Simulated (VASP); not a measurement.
# PbSe (P4/nmm) in VASP: further runs

Runs on PbSe. Level: PBE. Tasks: single point.

Program: VASP 6.6.1. These are calculated values, not measurements. Logs are shortened: lines on timing, memory, paths and dates and some standing lists are left out, and cuts for length are marked.

**1. The cell of the first run**

It takes space group P4/nmm (No. 129, tetragonal). The conventional cell has a = 5.380 Å, b = 5.380 Å, c = 4.340 Å, α = 90.00°, β = 90.00°, γ = 90.00°. Within 4.4 Å of Pb (site symmetry 4mm) lie 8 Se at 2.99 to 4.05 Å and 6 Pb at 4.17 to 4.34 Å. Within 4.1 Å of Se (site symmetry -4m2) lie 8 Pb at 2.99 to 4.05 Å and 4 Se at 3.80 Å.

**2. Single point, PBE (31.41 Å³/atom)**

INCAR reads:

```
SYSTEM = PbSe
ALGO     = Normal         ! electronic algorithm
EDIFF    = 1E-6           ! SCF threshold, eV
ENCUT    = 520            ! plane-wave cutoff, eV
GGA      = PE             ! functional
ISIF     = 2              ! what is computed and relaxed
ISMEAR   = 0              ! smearing method
LASPH    = .True.         ! aspherical terms in the spheres
LCHARG   = .False.        ! write CHGCAR
LREAL    = .False.        ! projectors in reciprocal space
LWAVE    = .False.        ! write WAVECAR
NBANDS   = 28             ! bands
NELM     = 100            ! most SCF steps
PREC     = Accurate       ! precision mode
SIGMA    = 0.05           ! smearing width, eV
```

KPOINTS reads:

```
k-points
0
Gamma
  6 6 8
  0 0 0
```

POSCAR reads:

```
PbSe
1.0
    5.3804024794      0.0000000000      0.0000000000
    0.0000000000      5.3804024794      0.0000000000
    0.0000000000      0.0000000000      4.3397621844
Pb Se
2 2
Direct
    0.5000000000      0.0000000000      0.3026342947
    0.0000000000      0.5000000000      0.6973657053
    0.0000000000      0.0000000000      0.0000000000
    0.5000000000      0.5000000000      0.0000000000
```

Potentials or basis: VASP PAW PBE potentials, release 64 (Pb_d, Se).

The run is started by

```console
> cat potpaw_PBE.64/Pb_d/POTCAR potpaw_PBE.64/Se/POTCAR > POTCAR
> mpirun -np 1 vasp_std > vasp.out
```

OUTCAR:

```text
SYSTEM = PbSe
   EDIFF = 1E-6
   ENCUT = 520
   GGA = PE
   ISIF = 2
   ISMEAR = 0
   LASPH = .True.
   LREAL = .False.
   NELM = 100
   PREC = Accurate

 ion  position               nearest neighbor table
   1  0.500  0.000  0.303-   3 2.99   4 2.99   4 2.99   3 2.99
   2  0.000  0.500  0.697-   3 2.99   4 2.99   3 2.99   4 2.99
   3  0.000  0.000  0.000-   1 2.99   2 2.99   2 2.99   1 2.99
   4  0.500  0.500  0.000-   1 2.99   2 2.99   1 2.99   2 2.99

  LATTYP: Found a simple tetragonal cell.
 ALAT       =     5.3804024794
 C/A-ratio  =     0.8065869052

  Lattice vectors:

 A1 = (   5.3804024794,   0.0000000000,   0.0000000000)
 A2 = (   0.0000000000,   5.3804024794,   0.0000000000)
 A3 = (   0.0000000000,   0.0000000000,   4.3397621844)

Analysis of symmetry for initial positions (statically):
=====================================================================
 Subroutine PRICEL returns:
 Original cell was already a primitive cell.

 Routine SETGRP: Setting up the symmetry group for a
 simple tetragonal supercell.

 Subroutine GETGRP returns: Found 16 space group operations
 (whereof  8 operations were pure point group operations)
 out of a pool of 16 trial point group operations.

The static configuration has the point symmetry D_2d.
 The point group associated with its full space group is D_4h.

Analysis of symmetry for dynamics (positions and initial velocities):
=====================================================================
 Subroutine PRICEL returns:
 Original cell was already a primitive cell.

 Routine SETGRP: Setting up the symmetry group for a
 simple tetragonal supercell.

 Subroutine GETGRP returns: Found 16 space group operations
 (whereof  8 operations were pure point group operations)
 out of a pool of 16 trial point group operations.

The dynamic configuration has the point symmetry D_2d.
 The point group associated with its full space group is D_4h.

 Subroutine INISYM returns: Found 16 space group operations
 (whereof  8 operations are pure point group operations),
 and found     1 'primitive' translations

----------------------------------------------------------------------------------------

                                     Primitive cell

[... 90 lines left out ...]
   LSORBIT =      F    spin-orbit coupling
   LASPH  =      T    aspherical Exc in radial PAW
   ENCUT  =  520.0 eV  38.22 Ry    6.18 a.u.  10.00 10.00  8.07*2*pi/ulx,y,z
   NELM   =    100;   NELMIN=  2; NELMDL= -5     # of ELM steps
   EDIFF  = 0.1E-05   stopping-criterion for ELM
   LREAL  =      F    real-space projection
   EDIFFG = 0.1E-04   stopping-criterion for IOM
   NSW    =      0    number of steps for IOM
   IBRION =     -1    ionic relax: 0-MD 1-quasi-New 2-CG
   NFREE  =      0    steps in history (QN), initial steepest desc. (CG)
   ISIF   =      2    stress and relaxation
   ISYM   =      2    0-nonsym 1-usesym 2-fastsym
   POTIM  = 0.5000    time-step for ionic-motion
   TEBEG  =    0.0;   TEEND  =   0.0 temperature during run
   PSTRESS=    0.0 pullay stress
   NELECT =      40.0000    total number of electrons
   NUPDOWN=      -1.0000    fix difference up-down
   EMIN   =  10.00;   EMAX   =-10.00  energy-range for DOS
   EFERMI =   0.00;   METHOD = LEGACY
   ISMEAR =     0;   SIGMA  =   0.05  broadening in eV -4-tet -1-fermi 0-gaus
   EFERMI_NEDOS =   21; number of points for ismear=-14 and -15
   IALGO  =     38    algorithm
   IMIX   =      4    mixing-type and parameters
     AMIX     =   0.40;   BMIX     =  1.00
     AMIX_MAG =   1.60;   BMIX_MAG =  1.00
  volume/ion in A,a.u.               =      31.41       211.95
  Fermi-wavevector in a.u.,A,eV,Ry     =   1.117883  2.112493 17.002688  1.249662
  Thomas-Fermi vector in A             =   2.254509
   LORBIT       =      0    0 simple, 1 ext, 2 COOP (PROOUT), +10 PAW based schemes
   GGA     = PE    functional components
   LHFCALC =     F    Hartree Fock is set to
   AEXX    =    0.0000 exact exchange contribution
   IVDW    =     0    specifies the selected vdW correction
   LEPSILON=     F    determine dielectric tensor
   LRPA    =     F    only Hartree local field effects (RPA)
 non-spin polarized calculation
 Gauss-broadening in eV      SIGMA  =   0.05
  energy-cutoff  :      520.00
  volume of cell :      125.63
 maximum number of plane-waves:      3412
   NGX = 21   NGY = 21   NGZ = 17

 number of electron      40.0000012 magnetization

 Free energy of the ion-electron system (eV)
  ---------------------------------------------------
  ext. energy  EPLUGINS =         0.00000000
  ---------------------------------------------------
  free energy    TOTEN  =       -15.69922199 eV

  energy without entropy =      -15.69922199  energy(sigma->0) =      -15.69922199

 E-fermi :   4.0242     XC(G=0):  -9.1121

 val. band max:        3.8121653309   @ k =   0.5000   0.5000   0.5000
 cond. band min:       4.3423239671   @ k =   0.1667   0.1667   0.3750
 fundamental gap:      0.5301586362
 Fermi energy:         4.0241960382

 k-point     1 :       0.0000    0.0000    0.0000
  band No.  band energies     occupation
      1     -12.8123      2.00000
      2     -12.8064      2.00000
      3     -12.7963      2.00000
      4     -12.7845      2.00000
      5     -12.7845      2.00000
      6     -12.7593      2.00000
[... 733 lines left out ...]
     27      11.8278      0.00000
     28      11.8278      0.00000

 [... further k-points ...]

------------------------ aborting loop because EDIFF is reached ----------------------------------------

  FORCE on cell =-STRESS in cart. coord.  units (eV):
  Direction    XX          YY          ZZ          XY          YZ          ZX
  --------------------------------------------------------------------------------------
  -------------------------------------------------------------------------------------
  Total       -0.4613920     -0.4613920     -0.4146714      0.0000000      0.0000000      0.0000000
  in kB       -5.8841693     -5.8841693     -5.2883377      0.0000000      0.0000000      0.0000000
  external PRESSURE =      -5.6855588 kB  Pullay stress =       0.0000000 kB

 VOLUME and BASIS-vectors are now :
 -----------------------------------------------------------------------------
  energy-cutoff  :      520.00
  volume of cell :      125.63
      direct lattice vectors                 reciprocal lattice vectors
     5.380402479  0.000000000  0.000000000     0.185859702  0.000000000  0.000000000
     0.000000000  5.380402479  0.000000000     0.000000000  0.185859702  0.000000000
     0.000000000  0.000000000  4.339762184     0.000000000  0.000000000  0.230427373

 POSITION                                       TOTAL-FORCE (eV/Angst)
 -----------------------------------------------------------------------------------
      2.69020      0.00000      1.31336         0.000000      0.000000      0.009377
      0.00000      2.69020      3.02640        -0.000000      0.000000     -0.009377
      0.00000      0.00000      0.00000        -0.000000      0.000000     -0.000000
      2.69020      2.69020      0.00000         0.000000     -0.000000     -0.000000
 -----------------------------------------------------------------------------------
    total drift:                               -0.000000      0.000000     -0.000000

  FREE ENERGIE OF THE ION-ELECTRON SYSTEM (eV)
  ---------------------------------------------------
  free  energy   TOTEN  =       -15.6992219856 eV

  energy  without entropy=      -15.6992219856  energy(sigma->0) =      -15.69922199
```

OSZICAR:

```text
N       E                     dE             d eps       ncg     rms          rms(c)
DAV:   1     0.395019293071E+03    0.39502E+03   -0.18565E+04  2800   0.147E+03
DAV:   2     0.263467184403E+02   -0.36867E+03   -0.35839E+03  2840   0.384E+02
DAV:   3    -0.147177359386E+02   -0.41064E+02   -0.39624E+02  3644   0.144E+02
DAV:   4    -0.165171832673E+02   -0.17994E+01   -0.17947E+01  3232   0.323E+01
DAV:   5    -0.165822116340E+02   -0.65028E-01   -0.65023E-01  3704   0.662E+00    0.410E+00
DAV:   6    -0.157074072362E+02    0.87480E+00   -0.20998E+00  3900   0.837E+00    0.209E+00
DAV:   7    -0.156984652900E+02    0.89419E-02   -0.40826E-01  3160   0.256E+00    0.132E+00
DAV:   8    -0.157035618278E+02   -0.50965E-02   -0.64843E-02  3856   0.200E+00    0.356E-01
DAV:   9    -0.156989147468E+02    0.46471E-02   -0.19021E-02  3888   0.977E-01    0.109E-01
DAV:  10    -0.156991760074E+02   -0.26126E-03   -0.16346E-03  3456   0.191E-01    0.422E-02
DAV:  11    -0.156992225214E+02   -0.46514E-04   -0.14894E-04  3688   0.924E-02    0.157E-02
DAV:  12    -0.156992221036E+02    0.41783E-06   -0.20474E-05  3224   0.236E-02    0.250E-03
DAV:  13    -0.156992219856E+02    0.11800E-06   -0.16674E-06  2608   0.997E-03
   1 F= -.15699222E+02 E0= -.15699222E+02  d E =-.361352E-11
```

stdout:

```text
POSCAR found type information on POSCAR PbSe
 POSCAR found :  2 types and       4 ions
 scaLAPACK will be used
 LDA part: xc-table for (Slater+PW92), standard interpolation
 POSCAR, INCAR and KPOINTS ok, starting setup
 FFT: planning ... GRIDC
 FFT: planning ... GRID_SOFT
 FFT: planning ... GRID
 WAVECAR not read
 entering main loop
```

Run time: 2.1 min. Hardware: 1 thread of AMD EPYC 9755, shared host; peak memory 0.27 GiB.

What came out:

- Free energy: -15.6992 eV
- Pressure: -0.6 GPa
- Largest force: 0.009 eV/Å
- Band gap on the k mesh: 0.53 eV (least direct gap 0.99 eV)

Forces in eV/Å, atoms in the order of the input:
```
Pb   0.000  0.000  0.009
Pb   0.000  0.000 -0.009
Se   0.000  0.000  0.000
Se   0.000  0.000  0.000
```

Caveat: spin-orbit coupling is left out, which moves the levels of the heavy elements. A k mesh can miss the band edges.

**3. Single point, PBE (32.31 Å³/atom)**

This run uses another cell than the first one, of 32.31 Å³/atom.

INCAR reads:

```
SYSTEM = PbSe
PREC = Accurate
ENCUT = 520
EDIFF = 1E-6
ISMEAR = 0
SIGMA = 0.05
LREAL = .False.
LASPH = .True.
NELM = 60
ALGO = Normal
ISIF = 2
LWAVE = .False.
LCHARG = .True.
GGA = PE
LELF = .True.
LVHAR = .True.
NBANDS = 28
```

KPOINTS reads:

```
Automatic mesh
0
Gamma
  6 6 8
  0 0 0
```

POSCAR reads:

```
PbSe
1.0
    5.3987095454      0.0000000000      0.0000000000
    0.0000000000      5.3987095454      0.0000000000
    0.0000000000      0.0000000000      4.4347176298
Pb Se
2 2
Direct
    0.5000000000      0.0000000000      0.2914575563
    0.0000000000      0.5000000000      0.7085424437
    0.0000000000      0.0000000000      0.0000000000
    0.5000000000      0.5000000000      0.0000000000
```

Potentials or basis: VASP PAW PBE potentials, release 64 (Pb_d, Se).

The run is started by

```console
> cat potpaw_PBE.64/Pb_d/POTCAR potpaw_PBE.64/Se/POTCAR > POTCAR
> mpirun -np 1 vasp_std > vasp.out
```

OUTCAR:

```text
SYSTEM = PbSe
   PREC = Accurate
   ENCUT = 520
   EDIFF = 1E-6
   ISMEAR = 0
   LREAL = .False.
   LASPH = .True.
   NELM = 60
   ISIF = 2
   GGA = PE

 ion  position               nearest neighbor table
   1  0.500  0.000  0.291-   3 2.99   4 2.99   4 2.99   3 2.99
   2  0.000  0.500  0.709-   3 2.99   4 2.99   3 2.99   4 2.99
   3  0.000  0.000  0.000-   1 2.99   2 2.99   2 2.99   1 2.99
   4  0.500  0.500  0.000-   1 2.99   2 2.99   1 2.99   2 2.99

  LATTYP: Found a simple tetragonal cell.
 ALAT       =     5.3987095454
 C/A-ratio  =     0.8214403076

  Lattice vectors:

 A1 = (   5.3987095454,   0.0000000000,   0.0000000000)
 A2 = (   0.0000000000,   5.3987095454,   0.0000000000)
 A3 = (   0.0000000000,   0.0000000000,   4.4347176298)

Analysis of symmetry for initial positions (statically):
=====================================================================
 Subroutine PRICEL returns:
 Original cell was already a primitive cell.

 Routine SETGRP: Setting up the symmetry group for a
 simple tetragonal supercell.
[... 169 lines left out ...]
  free energy    TOTEN  =       -15.68376855 eV

  energy without entropy =      -15.68376855  energy(sigma->0) =      -15.68376855

 E-fermi :   3.8290     XC(G=0):  -8.9604

 val. band max:        3.5552557865   @ k =   0.5000   0.5000   0.5000
 cond. band min:       4.1598023925   @ k =   0.1667   0.1667   0.3750
 fundamental gap:      0.6045466061
 Fermi energy:         3.8290141039

 k-point     1 :       0.0000    0.0000    0.0000
  band No.  band energies     occupation
      1     -13.0487      2.00000
      2     -13.0469      2.00000
      3     -13.0364      2.00000
      4     -13.0286      2.00000
      5     -13.0286      2.00000
      6     -13.0029      2.00000
[... 733 lines left out ...]
     27      11.4297      0.00000
     28      11.4297      0.00000

 [... further k-points ...]

------------------------ aborting loop because EDIFF is reached ----------------------------------------

  FORCE on cell =-STRESS in cart. coord.  units (eV):
  Direction    XX          YY          ZZ          XY          YZ          ZX
  --------------------------------------------------------------------------------------
  -------------------------------------------------------------------------------------
  Total       -0.7175022     -0.7175022     -0.6159796      0.0000000      0.0000000      0.0000000
  in kB       -8.8938114     -8.8938114     -7.6353865      0.0000000      0.0000000      0.0000000
  external PRESSURE =      -8.4743365 kB  Pullay stress =       0.0000000 kB

 VOLUME and BASIS-vectors are now :
 -----------------------------------------------------------------------------
  energy-cutoff  :      520.00
  volume of cell :      129.25
      direct lattice vectors                 reciprocal lattice vectors
     5.398709545  0.000000000  0.000000000     0.185229450  0.000000000  0.000000000
     0.000000000  5.398709545  0.000000000     0.000000000  0.185229450  0.000000000
     0.000000000  0.000000000  4.434717630     0.000000000  0.000000000  0.225493500

 POSITION                                       TOTAL-FORCE (eV/Angst)
 -----------------------------------------------------------------------------------
      2.69935      0.00000      1.29253         0.000000     -0.000000      0.012897
      0.00000      2.69935      3.14219         0.000000     -0.000000     -0.012897
      0.00000      0.00000      0.00000         0.000000      0.000000      0.000000
      2.69935      2.69935      0.00000         0.000000     -0.000000      0.000000
 -----------------------------------------------------------------------------------
    total drift:                               -0.000000      0.000000      0.000000

  FREE ENERGIE OF THE ION-ELECTRON SYSTEM (eV)
  ---------------------------------------------------
  free  energy   TOTEN  =       -15.6837685483 eV

  energy  without entropy=      -15.6837685483  energy(sigma->0) =      -15.68376855
```

OSZICAR:

```text
N       E                     dE             d eps       ncg     rms          rms(c)
DAV:   1     0.395625219809E+03    0.39563E+03   -0.18448E+04  2800   0.145E+03
DAV:   2     0.266222141811E+02   -0.36900E+03   -0.35897E+03  2816   0.383E+02
DAV:   3    -0.146915086822E+02   -0.41314E+02   -0.40251E+02  3672   0.143E+02
DAV:   4    -0.165247155261E+02   -0.18332E+01   -0.18279E+01  3224   0.327E+01
DAV:   5    -0.165907540316E+02   -0.66039E-01   -0.66031E-01  3672   0.668E+00    0.412E+00
DAV:   6    -0.156916688076E+02    0.89909E+00   -0.22015E+00  3880   0.840E+00    0.208E+00
DAV:   7    -0.156826755449E+02    0.89933E-02   -0.41664E-01  3132   0.257E+00    0.132E+00
DAV:   8    -0.156881435435E+02   -0.54680E-02   -0.66871E-02  3924   0.201E+00    0.356E-01
DAV:   9    -0.156834209817E+02    0.47226E-02   -0.19721E-02  3872   0.978E-01    0.113E-01
DAV:  10    -0.156837121019E+02   -0.29112E-03   -0.16889E-03  3476   0.194E-01    0.427E-02
DAV:  11    -0.156837690408E+02   -0.56939E-04   -0.15876E-04  3696   0.947E-02    0.171E-02
DAV:  12    -0.156837686176E+02    0.42325E-06   -0.24278E-05  3352   0.249E-02    0.264E-03
DAV:  13    -0.156837685483E+02    0.69231E-07   -0.19846E-06  2704   0.106E-02
   1 F= -.15683769E+02 E0= -.15683769E+02  d E =-.217328E-16
```

Run time: 2.4 min. Hardware: 1 thread of AMD EPYC 9755, shared host; peak memory 0.29 GiB.

Results:

```yaml
Free_energy: -15.6838 eV
Pressure: -0.8 GPa
Largest_force: 0.013 eV/Å
Band_gap_on_the_k_mesh: 0.60 eV (least direct gap 1.07 eV)
```

Forces on the atoms (eV/Å):
```
Pb   0.000  0.000  0.013
Pb   0.000  0.000 -0.013
Se   0.000  0.000  0.000
Se   0.000  0.000  0.000
```

Stress tensor (GPa, compression positive):
```
-0.89  0.00  0.00
 0.00 -0.89  0.00
 0.00  0.00 -0.76
```

Caveat: spin-orbit coupling is left out, which moves the levels of the heavy elements.
